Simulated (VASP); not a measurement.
# ZnS (R3m) in VASP: single point with HSE06

Aim: the single point of ZnS with HSE06.

All numbers are computed with VASP 6.6.1; they aren't measurements. Logs are shortened: lines on timing, memory, paths and dates and some standing lists are left out, and cuts for length are marked.

## (1) The cell of the first run

The structure is trigonal, space group R3m (No. 160). The conventional cell has a = 3.986 Å, b = 3.986 Å, c = 9.087 Å, α = 90.00°, β = 90.00°, γ = 120.00°. Within 3.1 Å of Zn (site symmetry 3m) lie 4 S at 2.34 to 2.40 Å. S (site symmetry 3m) has 4 Zn at 2.34 to 2.40 Å within 3.1 Å.

## (2) Single point, HSE06 (epitaxial 111 strain +4.6%)

The input, POSCAR:

```
ZnS
1.0
   -0.1299707823      2.6883124089      2.6883124089
    2.6883124089     -0.1299707823      2.6883124089
    2.6883124089      2.6883124089     -0.1299707823
Zn S
1 1
Direct
   -0.0037214964     -0.0037214964     -0.0037214964
    0.2537214964      0.2537214964      0.2537214964
```

The input, INCAR.step1:

```
PREC = Accurate ; ENCUT = 520
EDIFF = 1E-5 ; ISMEAR = 0
SIGMA = 0.01 ; LREAL = False
LASPH = True ; NELM = 60
ALGO = Normal ; ISIF = 2
LWAVE = True ; GGA = PE
NBANDS = 16
```

The input, INCAR.step2:

```
PREC = Accurate ; ENCUT = 520
EDIFF = 1E-6 ; ISMEAR = 0
SIGMA = 0.01 ; LREAL = False
LASPH = True ; NELM = 60
ALGO = Normal ; ISIF = 2
LWAVE = False ; LCHARG = True
GGA = PE ; LHFCALC = True
HFSCREEN = 0.2079 ; PRECFOCK = Normal
LELF = True ; LVHAR = True
ISTART = 1 ; NBANDS = 16
```

The input, KPOINTS:

```
Automatic mesh
0
Gamma
  6 6 6
```

Potentials or basis: VASP PAW PBE potentials, release 64 (Zn, S).

On the command line:

```sh
$ cat potpaw_PBE.64/Zn/POTCAR potpaw_PBE.64/S/POTCAR > POTCAR
$ cp INCAR.step1 INCAR
$ mpirun -np 1 vasp_std > vasp.out
$ cp INCAR.step2 INCAR
$ mpirun -np 1 vasp_std > vasp.out
```

OUTCAR:

```text
PREC = Accurate
   ENCUT = 520
   EDIFF = 1E-6
   ISMEAR = 0
   LREAL = False
   LASPH = True
   NELM = 60
   ISIF = 2
   GGA = PE
   LHFCALC = True
   HFSCREEN = 0.2079
   PRECFOCK = Normal
   ISTART = 1

 ion  position               nearest neighbor table
   1  0.996  0.996  0.996-   2 2.34   2 2.40   2 2.40   2 2.40
   2  0.254  0.254  0.254-   1 2.34   1 2.40   1 2.40   1 2.40

  LATTYP: Found a trigonal (rhomboedric) cell.
 ALAT       =     3.8040688243
 COS(alpha) =     0.4511261636

  Lattice vectors:

 A1 = (  -0.1299707823,   2.6883124089,   2.6883124089)
 A2 = (   2.6883124089,  -0.1299707823,   2.6883124089)
 A3 = (   2.6883124089,   2.6883124089,  -0.1299707823)

Analysis of symmetry for initial positions (statically):
=====================================================================
 Subroutine PRICEL returns:
 Original cell was already a primitive cell.

 Routine SETGRP: Setting up the symmetry group for a
 trigonal (rhombohedral) supercell.

 Subroutine GETGRP returns: Found  6 space group operations
 (whereof  6 operations were pure point group operations)
 out of a pool of 12 trial point group operations.

The static configuration has the point symmetry C_3v.

Analysis of symmetry for dynamics (positions and initial velocities):
=====================================================================
 Subroutine PRICEL returns:
 Original cell was already a primitive cell.

 Routine SETGRP: Setting up the symmetry group for a
 trigonal (rhombohedral) supercell.

 Subroutine GETGRP returns: Found  6 space group operations
 (whereof  6 operations were pure point group operations)
 out of a pool of 12 trial point group operations.

The dynamic configuration has the point symmetry C_3v.

 Subroutine INISYM returns: Found  6 space group operations
 (whereof  6 operations are pure point group operations),
 and found     1 'primitive' translations

----------------------------------------------------------------------------------------

                                     Primitive cell

  volume of cell :      41.6727

  direct lattice vectors                    reciprocal lattice vectors
    -0.129970782  2.688312409  2.688312409    -0.173018076  0.181807870  0.181807870
     2.688312409 -0.129970782  2.688312409     0.181807870 -0.173018076  0.181807870
     2.688312409  2.688312409 -0.129970782     0.181807870  0.181807870 -0.173018076
[... 90 lines left out ...]
   ISIF   =      2    stress and relaxation
   ISYM   =      3    0-nonsym 1-usesym 2-fastsym
   POTIM  = 0.5000    time-step for ionic-motion
   TEBEG  =    0.0;   TEEND  =   0.0 temperature during run
   PSTRESS=    0.0 pullay stress
   NELECT =      18.0000    total number of electrons
   NUPDOWN=      -1.0000    fix difference up-down
   EMIN   =  10.00;   EMAX   =-10.00  energy-range for DOS
   EFERMI =   0.00;   METHOD = LEGACY
   ISMEAR =     0;   SIGMA  =   0.01  broadening in eV -4-tet -1-fermi 0-gaus
   EFERMI_NEDOS =   21; number of points for ismear=-14 and -15
   IALGO  =     38    algorithm
   IMIX   =      1    mixing-type and parameters
     AMIX     =   0.40;   BMIX     =  1.00
     AMIX_MAG =   1.60;   BMIX_MAG =  1.00
  volume/ion in A,a.u.               =      20.84       140.61
  Fermi-wavevector in a.u.,A,eV,Ry     =   1.237509  2.338553 20.836357  1.531429
  Thomas-Fermi vector in A             =   2.372073
   LORBIT       =      0    0 simple, 1 ext, 2 COOP (PROOUT), +10 PAW based schemes
   GGA     = PE    functional components
   LHFCALC =     T    Hartree Fock is set to
   PRECFOCK=normal    Normal, Fast or Accurate (Low or Medium for compatibility)
   ENCUT4O =  -1.0   cutoff for four orbital integrals eV
   NKREDX  =     1    reduce k-point grid by
   NKREDY  =     1    reduce k-point grid by
   NKREDZ  =     1    reduce k-point grid by
   AEXX    =    0.2500 exact exchange contribution
   HFSCREEN=    0.2079 screening length (either q_TF or 0.3 A-1)
   HFSCREENC=   0.2079 screening length for correlation (either q_TF or 0.3 A-1)
   ENCUTFOCK=  -1.0 apply spherical cutoff to Coloumb kernel
   IVDW    =     0    specifies the selected vdW correction
   LEPSILON=     F    determine dielectric tensor
   LRPA    =     F    only Hartree local field effects (RPA)
 non-spin polarized calculation
 Gauss-broadening in eV      SIGMA  =   0.01
  energy-cutoff  :      520.00
  volume of cell :       41.67
 maximum number of plane-waves:      1137
  NGX = 24; NGY = 24; NGZ = 24

 number of electron      17.9999997 magnetization

 Free energy of the ion-electron system (eV)
  ---------------------------------------------------
  ext. energy  EPLUGINS =         0.00000000
  ---------------------------------------------------
  free energy    TOTEN  =        -8.31781194 eV

  energy without entropy =       -8.31781194  energy(sigma->0) =       -8.31781194

 E-fermi :   1.1424     XC(G=0):  -7.7762

 val. band max:        1.0945137971   @ k =   0.0000   0.0000   0.0000
 cond. band min:       3.8916761858   @ k =   0.0000   0.0000   0.0000
 fundamental gap:      2.7971623887
 Fermi energy:         1.1423874061

 k-point     1 :       0.0000    0.0000    0.0000
  band No.  band energies     occupation
      1     -13.0282      2.00000
      2      -6.7814      2.00000
      3      -6.7814      2.00000
      4      -6.7706      2.00000
      5      -6.3975      2.00000
      6      -6.3975      2.00000
[... 433 lines left out ...]
      3      -6.5603      2.00000
      4      -6.4710      2.00000
      5      -6.3745      2.00000
      6      -6.0491      2.00000
[... 8 lines left out ...]
     15      16.0026      0.00000
     16      17.0273      0.00000

 [... further k-points ...]

------------------------ aborting loop because EDIFF is reached ----------------------------------------

  FORCE on cell =-STRESS in cart. coord.  units (eV):
  Direction    XX          YY          ZZ          XY          YZ          ZX
  --------------------------------------------------------------------------------------
  -------------------------------------------------------------------------------------
  Total       -0.7615295     -0.7615295     -0.7615295      0.5562198      0.5562198      0.5562198
  in kB      -29.2782855    -29.2782855    -29.2782855     21.3848078     21.3848078     21.3848078
  external PRESSURE =     -29.2782855 kB  Pullay stress =       0.0000000 kB

 VOLUME and BASIS-vectors are now :
 -----------------------------------------------------------------------------
  energy-cutoff  :      520.00
  volume of cell :       41.67
      direct lattice vectors                 reciprocal lattice vectors
    -0.129970782  2.688312409  2.688312409    -0.173018076  0.181807870  0.181807870
     2.688312409 -0.129970782  2.688312409     0.181807870 -0.173018076  0.181807870
     2.688312409  2.688312409 -0.129970782     0.181807870  0.181807870 -0.173018076

 POSITION                                       TOTAL-FORCE (eV/Angst)
 -----------------------------------------------------------------------------------
      5.22713      5.22713      5.22713        -0.010043     -0.010043     -0.010043
      1.33119      1.33119      1.33119         0.010043      0.010043      0.010043
 -----------------------------------------------------------------------------------
    total drift:                                0.000321      0.000319      0.000397

  FREE ENERGIE OF THE ION-ELECTRON SYSTEM (eV)
  ---------------------------------------------------
  free  energy   TOTEN  =        -8.3178119414 eV

  energy  without entropy=       -8.3178119414  energy(sigma->0) =       -8.31781194
```

OUTCAR.step1:

```text
PREC = Accurate
   ENCUT = 520
   EDIFF = 1E-5
   ISMEAR = 0
   LREAL = False
[... 679 lines left out ...]
      5.22713      5.22713      5.22713        -0.013008     -0.013008     -0.013008
      1.33119      1.33119      1.33119         0.013008      0.013008      0.013008
 -----------------------------------------------------------------------------------
    total drift:                                0.000231      0.000231      0.000232

  FREE ENERGIE OF THE ION-ELECTRON SYSTEM (eV)
  ---------------------------------------------------
  free  energy   TOTEN  =        -6.8035453076 eV

  energy  without entropy=       -6.8035453076  energy(sigma->0) =       -6.80354531
```

OSZICAR.step1:

```text
N       E                     dE             d eps       ncg     rms          rms(c)
DAV:   1     0.911783275172E+02    0.91178E+02   -0.91228E+03  1024   0.136E+03
DAV:   2    -0.104828545481E+01   -0.92227E+02   -0.86393E+02  1176   0.264E+02
DAV:   3    -0.717390258668E+01   -0.61256E+01   -0.61013E+01  1256   0.655E+01
DAV:   4    -0.724151654430E+01   -0.67614E-01   -0.67599E-01  1280   0.724E+00
DAV:   5    -0.724231987268E+01   -0.80333E-03   -0.80332E-03  1272   0.738E-01    0.624E+00
DAV:   6    -0.682341499915E+01    0.41890E+00   -0.74604E-01  1544   0.291E+01    0.490E+00
DAV:   7    -0.680389482783E+01    0.19520E-01   -0.23887E-01  1176   0.427E+00    0.253E+00
DAV:   8    -0.680308246536E+01    0.81236E-03   -0.51119E-03  1320   0.711E-01    0.656E-01
DAV:   9    -0.680337468165E+01   -0.29222E-03   -0.11631E-03  1224   0.273E-01    0.106E-01
DAV:  10    -0.680354384736E+01   -0.16917E-03   -0.17331E-04  1280   0.134E-01    0.471E-02
DAV:  11    -0.680354530762E+01   -0.14603E-05   -0.37330E-05  1240   0.937E-02
   1 F= -.68035453E+01 E0= -.68035453E+01  d E =-.760484E-45
```

Run time: 49 min. Hardware: 1 thread of Intel Xeon Platinum 8559C (Emerald Rapids), shared host; peak memory 0.29 GiB.

What came out:

```
Free energy            : -8.3178 eV
Pressure               : -2.9 GPa
Largest force          : 0.017 eV/Å
Band gap on the k mesh : 2.80 eV
```

Forces in eV/Å, atoms in the order of the input:
```
Zn  -0.010 -0.010 -0.010
S    0.010  0.010  0.010
```

Stress tensor (GPa, compression positive):
```
-2.93  2.14  2.14
 2.14 -2.93  2.14
 2.14  2.14 -2.93
```

Caveat: the cell differs from its parent crystal (epitaxial 111 strain +4.6%); the PAW data sets were made with another functional, which shifts forces and pressure a little.
